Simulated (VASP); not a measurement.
# Ga2AgSe4 (P1) in VASP: single point with PBE

Aim: the single point of Ga2AgSe4 with PBE.

Everything below comes from runs of VASP 6.6.1. Logs are shortened: lines on timing, memory, paths and dates and some standing lists are left out, and cuts for length are marked.

### Step 1. The cell of the first run

The typed cell holds 7 atoms: a = 6.056 Å, b = 6.056 Å, c = 6.983 Å, α = 64.30°, β = 64.30°, γ = 90.00°.

### Step 2. Single point, PBE

INCAR

```
  PREC = Accurate
  ENCUT = 400
  EDIFF = 1E-6
  ISMEAR = 1
  SIGMA = 0.15
  LREAL = F
  LASPH = T
  NELM = 120
  ALGO = Normal
  ISIF = 2
  LWAVE = F
  LCHARG = F
  GGA = PE
  NBANDS = 40
  GGA_COMPAT = F
```

KPOINTS

```
Automatic mesh
0
Gamma
  3 3 3
```

POSCAR

```
Ga2AgSe4
1.0
    0.0000000000      6.0557570000     -0.0000002700
    6.0557570000      0.0000000000     -0.0000002700
    3.0278782500      3.0278782500     -5.5153722700
Ag Ga Se
1 2 4
Direct
   -0.1297447463      0.2458761711     -0.2538372684
    0.4756110136      0.4800892316      0.0160733923
    0.2772201326      0.7463053353      0.4825710022
    0.3756703639      0.3799847709      0.7499910420
    0.6279139084      0.1217983228      0.2185484023
    0.8736865759      0.8184034792      0.7409751043
    0.1263760545      0.5956374532      0.2760458824
```

Potentials or basis: VASP PAW PBE potentials, release 64 (Ag, Ga_d, Se).

Command:

```console
> cat potpaw_PBE.64/Ag/POTCAR potpaw_PBE.64/Ga_d/POTCAR potpaw_PBE.64/Se/POTCAR > POTCAR
> mpirun -np 1 vasp_std > vasp.out
```

OUTCAR:

```text
PREC = Accurate
   ENCUT = 400
   EDIFF = 1E-6
   ISMEAR = 1
   LREAL = F
   LASPH = T
   NELM = 120
   ISIF = 2
   GGA = PE

 ion  position               nearest neighbor table
   1  0.870  0.246  0.746-   6 2.60   7 2.69   5 2.69   4 3.10   2 3.11   3 3.14   4 3.18
   2  0.476  0.480  0.016-   5 2.46   7 2.46   4 2.48   6 2.50   1 3.11
   3  0.277  0.746  0.483-   7 2.46   5 2.46   4 2.48   6 2.51   1 3.14
   4  0.376  0.380  0.750-   3 2.48   2 2.48   1 3.10   1 3.18
   5  0.628  0.122  0.219-   2 2.46   3 2.46   1 2.69
   6  0.874  0.818  0.741-   2 2.50   3 2.51   1 2.60
   7  0.126  0.596  0.276-   2 2.46   3 2.46   1 2.69

  LATTYP: Found a body centered tetragonal cell.
 ALAT       =     6.0557570000
 C/A-ratio  =     1.8215301572

  Lattice vectors:

 A1 = (  -3.0278782500,   3.0278787500,   5.5153720000)
 A2 = (   3.0278787500,  -3.0278782500,   5.5153720000)
 A3 = (   3.0278782500,   3.0278782500,  -5.5153722700)

Analysis of symmetry for initial positions (statically):
=====================================================================
 Subroutine PRICEL returns:
 Original cell was already a primitive cell.

 Routine SETGRP: Setting up the symmetry group for a
 body centered tetragonal supercell.

 Subroutine GETGRP returns: Found  1 space group operations
 (whereof  1 operations were pure point group operations)
 out of a pool of 16 trial point group operations.

The static configuration has the point symmetry C_1 .

Analysis of symmetry for dynamics (positions and initial velocities):
=====================================================================
 Subroutine PRICEL returns:
 Original cell was already a primitive cell.

 Routine SETGRP: Setting up the symmetry group for a
 body centered tetragonal supercell.

 Subroutine GETGRP returns: Found  1 space group operations
 (whereof  1 operations were pure point group operations)
 out of a pool of 16 trial point group operations.

The dynamic configuration has the point symmetry C_1 .

 Subroutine INISYM returns: Found  1 space group operations
 (whereof  1 operations are pure point group operations),
 and found     1 'primitive' translations

----------------------------------------------------------------------------------------

                                     Primitive cell

  volume of cell :     202.2608

  direct lattice vectors                    reciprocal lattice vectors
     0.000000000  6.055757000 -0.000000270     0.000000004  0.165132125  0.090655709
     6.055757000  0.000000000 -0.000000270     0.165132125  0.000000004  0.090655709
     3.027878250  3.027878250 -5.515372270    -0.000000008 -0.000000008 -0.181311433

  length of vectors
     6.055757000  6.055757000  6.982508480     0.188380138  0.188380138  0.181311433

  position of ions in fractional coordinates (direct lattice)
     0.870255254  0.245876171  0.746162732
     0.475611014  0.480089232  0.016073392
     0.277220133  0.746305335  0.482571002
     0.375670364  0.379984771  0.749991042
     0.627913908  0.121798323  0.218548402
     0.873686576  0.818403479  0.740975104
     0.126376054  0.595637453  0.276045882

  ion indices of the primitive-cell ions
   primitive index   ion index
                 1           1
                 2           2
                 3           3
                 4           4
                 5           5
                 6           6
                 7           7

----------------------------------------------------------------------------------------

 KPOINTS: Automatic mesh

Automatic generation of k-mesh.
 Grid dimensions read from file:
 generate k-points for:    3    3    3

 Generating k-lattice:

  Cartesian coordinates                     Fractional coordinates (reciprocal lattice)
     0.000000001  0.055044042  0.030218570     0.333333333  0.000000000 -0.000000000
     0.055044042  0.000000001  0.030218570     0.000000000  0.333333333 -0.000000000
    -0.000000003 -0.000000003 -0.060437144     0.000000000  0.000000000  0.333333333

  Length of vectors
     0.062793379  0.062793379  0.060437144

  Shift w.r.t. Gamma in fractional coordinates (k-lattice)
     0.000000000  0.000000000  0.000000000

 Subroutine IBZKPT returns following result:
 ===========================================

 Found     14 irreducible k-points:

 Following reciprocal coordinates:
            Coordinates               Weight
  0.000000  0.000000  0.000000      1.000000
  0.333333 -0.000000 -0.000000      2.000000
 -0.000000 -0.333333 -0.333333      2.000000
 -0.333333 -0.000000 -0.333333      2.000000
 -0.000000  0.333333 -0.000000      2.000000
  0.333333  0.333333 -0.000000      2.000000
  0.333333 -0.333333 -0.333333      2.000000
 -0.333333 -0.333333  0.333333      2.000000
 -0.333333  0.333333 -0.333333      2.000000
 -0.333333  0.333333  0.000000      2.000000
  0.333333  0.333333  0.333333      2.000000
  0.000000  0.000000  0.333333      2.000000
 -0.333333  0.000000  0.333333      2.000000
 -0.000000  0.333333 -0.333333      2.000000
   k-points           NKPTS =     14   k-points in BZ     NKDIM =     14   number of bands    NBANDS=     40
   number of dos      NEDOS =    301   number of ions     NIONS =      7
   total plane-waves  NPLWV =  76800
   dimension x,y,z NGX =    40 NGY =   40 NGZ =   48
   dimension x,y,z NGXF=    80 NGYF=   80 NGZF=   96
   ions per type =               1   2   4
   NGX,Y,Z   is equivalent  to a cutoff of  10.98, 10.98, 11.43 a.u.
   NGXF,Y,Z  is equivalent  to a cutoff of  21.96, 21.96, 22.86 a.u.
 SYSTEM =  unknown system
   PREC   = accura    normal or accurate (medium, high low for compatibility)
   ISTART =      0    job   : 0-new  1-cont  2-samecut
   ICHARG =      2    charge: 1-file 2-atom 10-const
   ISPIN  =      1    spin polarized calculation?
   LNONCOLLINEAR =      F non collinear calculations
   LSORBIT =      F    spin-orbit coupling
   LASPH  =      T    aspherical Exc in radial PAW
   ENCUT  =  400.0 eV  29.40 Ry    5.42 a.u.   9.88  9.88 11.39*2*pi/ulx,y,z
   NELM   =    120;   NELMIN=  2; NELMDL= -5     # of ELM steps
   EDIFF  = 0.1E-05   stopping-criterion for ELM
   LREAL  =      F    real-space projection
[... 7 lines left out ...]
   TEBEG  =    0.0;   TEEND  =   0.0 temperature during run
   PSTRESS=    0.0 pullay stress
   NELECT =      61.0000    total number of electrons
   NUPDOWN=      -1.0000    fix difference up-down
   EMIN   =  10.00;   EMAX   =-10.00  energy-range for DOS
   EFERMI =   0.00;   METHOD = LEGACY
   ISMEAR =     1;   SIGMA  =   0.15  broadening in eV -4-tet -1-fermi 0-gaus
   EFERMI_NEDOS =   21; number of points for ismear=-14 and -15
   IALGO  =     38    algorithm
   IMIX   =      4    mixing-type and parameters
     AMIX     =   0.40;   BMIX     =  1.00
     AMIX_MAG =   1.60;   BMIX_MAG =  1.00
  volume/ion in A,a.u.               =      28.89       194.99
  Fermi-wavevector in a.u.,A,eV,Ry     =   1.097861  2.074657 16.399100  1.205300
  Thomas-Fermi vector in A             =   2.234229
   LORBIT       =      0    0 simple, 1 ext, 2 COOP (PROOUT), +10 PAW based schemes
   GGA     = PE    functional components
   LHFCALC =     F    Hartree Fock is set to
   AEXX    =    0.0000 exact exchange contribution
   IVDW    =     0    specifies the selected vdW correction
   LEPSILON=     F    determine dielectric tensor
   LRPA    =     F    only Hartree local field effects (RPA)
 non-spin polarized calculation
 Methfessel and Paxton  Order N= 1 SIGMA  =   0.15
  energy-cutoff  :      400.00
  volume of cell :      202.26
 maximum number of plane-waves:      3689
   NGX = 19   NGY = 19   NGZ = 23

 number of electron      61.0000003 magnetization

 Free energy of the ion-electron system (eV)
  ---------------------------------------------------
  ext. energy  EPLUGINS =         0.00000000
  ---------------------------------------------------
  free energy    TOTEN  =       -24.75123815 eV

  energy without entropy =      -24.73782530  energy(sigma->0) =      -24.74676720

 E-fermi :   1.4289     XC(G=0):  -8.4946

 val. band max:        1.4234671628   @ k =   0.3333  -0.0000  -0.0000
 cond. band min:       1.4375064594   @ k =   0.3333   0.3333   0.3333
 fundamental gap:      0.0140392965
 Fermi energy:         1.4289373038

 k-point     1 :       0.0000    0.0000    0.0000
  band No.  band energies     occupation
      1     -13.1270      2.00000
      2     -13.1139      2.00000
      3     -13.0928      2.00000
      4     -13.0129      2.00000
      5     -12.9883      2.00000
      6     -12.9870      2.00000
[... 32 lines left out ...]
     39       7.5575      0.00000
     40       7.7940      0.00000

 k-point     2 :       0.3333   -0.0000   -0.0000
  band No.  band energies     occupation
      1     -13.1218      2.00000
      2     -13.1170      2.00000
      3     -13.0805      2.00000
      4     -13.0333      2.00000
      5     -12.9959      2.00000
      6     -12.9837      2.00000
[... 32 lines left out ...]
     39       7.6125      0.00000
     40       8.3782      0.00000

 k-point     3 :      -0.0000   -0.3333   -0.3333
  band No.  band energies     occupation
      1     -13.1251      2.00000
      2     -13.1103      2.00000
      3     -13.0946      2.00000
      4     -13.0168      2.00000
      5     -12.9987      2.00000
      6     -12.9864      2.00000
[... 32 lines left out ...]
     39       7.6776      0.00000
     40       7.8232      0.00000

 k-point     4 :      -0.3333   -0.0000   -0.3333
  band No.  band energies     occupation
      1     -13.1259      2.00000
      2     -13.1195      2.00000
      3     -13.0776      2.00000
      4     -13.0162      2.00000
      5     -13.0110      2.00000
      6     -12.9837      2.00000
[... 32 lines left out ...]
     39       7.5787      0.00000
     40       8.1032      0.00000
[... 342 lines left out ...]
     39       8.1556      0.00000
     40       8.3211      0.00000

 k-point    13 :      -0.3333    0.0000    0.3333
  band No.  band energies     occupation
      1     -13.1221      2.00000
      2     -13.1164      2.00000
      3     -13.0640      2.00000
      4     -13.0566      2.00000
      5     -12.9946      2.00000
      6     -12.9822      2.00000
[... 32 lines left out ...]
     39       7.8476      0.00000
     40       8.4231      0.00000

 k-point    14 :      -0.0000    0.3333   -0.3333
  band No.  band energies     occupation
      1     -13.1236      2.00000
      2     -13.1029      2.00000
      3     -13.0961      2.00000
      4     -13.0352      2.00000
      5     -12.9934      2.00000
      6     -12.9837      2.00000
[... 32 lines left out ...]
     39       7.5569      0.00000
     40       8.2441      0.00000

------------------------ aborting loop because EDIFF is reached ----------------------------------------

  FORCE on cell =-STRESS in cart. coord.  units (eV):
  Direction    XX          YY          ZZ          XY          YZ          ZX
  --------------------------------------------------------------------------------------
  -------------------------------------------------------------------------------------
  Total        0.7717531     -2.9837834     -3.8051564      0.0494282     -0.4309635     -0.0388833
  in kB        6.1133219    -23.6355757    -30.1419544      0.3915380     -3.4138100     -0.3080078
  external PRESSURE =     -15.8880694 kB  Pullay stress =       0.0000000 kB

 VOLUME and BASIS-vectors are now :
 -----------------------------------------------------------------------------
  energy-cutoff  :      400.00
  volume of cell :      202.26
      direct lattice vectors                 reciprocal lattice vectors
     0.000000000  6.055757000 -0.000000270     0.000000004  0.165132125  0.090655709
     6.055757000  0.000000000 -0.000000270     0.165132125  0.000000004  0.090655709
     3.027878250  3.027878250 -5.515372270    -0.000000008 -0.000000008 -0.181311433

 POSITION                                       TOTAL-FORCE (eV/Angst)
 -----------------------------------------------------------------------------------
      3.74826      7.52934     -4.11537         0.039529     -0.000840     -0.012795
      2.95597      2.92885     -0.08865        -0.001407     -0.041338     -0.016487
      5.98061      3.13994     -2.66156        -0.009772      0.055158     -0.016350
      4.57198      4.54585     -4.13648         0.032307     -0.003396      0.002124
      1.39932      4.46423     -1.20538        -0.032347      0.020996      0.018453
      7.19964      7.53442     -4.08675         0.010866     -0.021386      0.024006
      4.44287      1.60114     -1.52250        -0.039175     -0.009193      0.001049
 -----------------------------------------------------------------------------------
    total drift:                                0.000947      0.000906     -0.000795

  FREE ENERGIE OF THE ION-ELECTRON SYSTEM (eV)
  ---------------------------------------------------
  free  energy   TOTEN  =       -24.7512381458 eV

  energy  without entropy=      -24.7378253010  energy(sigma->0) =      -24.74676720
```

Wall time 1.8 min (1 thread of Intel Xeon (Emerald Rapids), shared host); peak memory 0.3 GiB.

Results:

```yaml
Free_energy: -24.7512 eV
Pressure: -1.6 GPa
Largest_force: 0.058 eV/Å
Band_gap_on_the_k_mesh: zero (an odd number of electrons rules out a gap without spin polarisation)
```

Forces on the atoms (eV/Å):
```
Ag   0.040 -0.001 -0.013
Ga  -0.001 -0.041 -0.016
Ga  -0.010  0.055 -0.016
Se   0.032 -0.003  0.002
Se  -0.032  0.021  0.018
Se   0.011 -0.021  0.024
Se  -0.039 -0.009  0.001
```

Caveat: the k points lie up to 0.39 Å⁻¹ apart, too coarse for converged energies and pressures of a metal; an odd number of electrons without spin polarisation forces a metal; a magnetic or distorted state may lie lower.
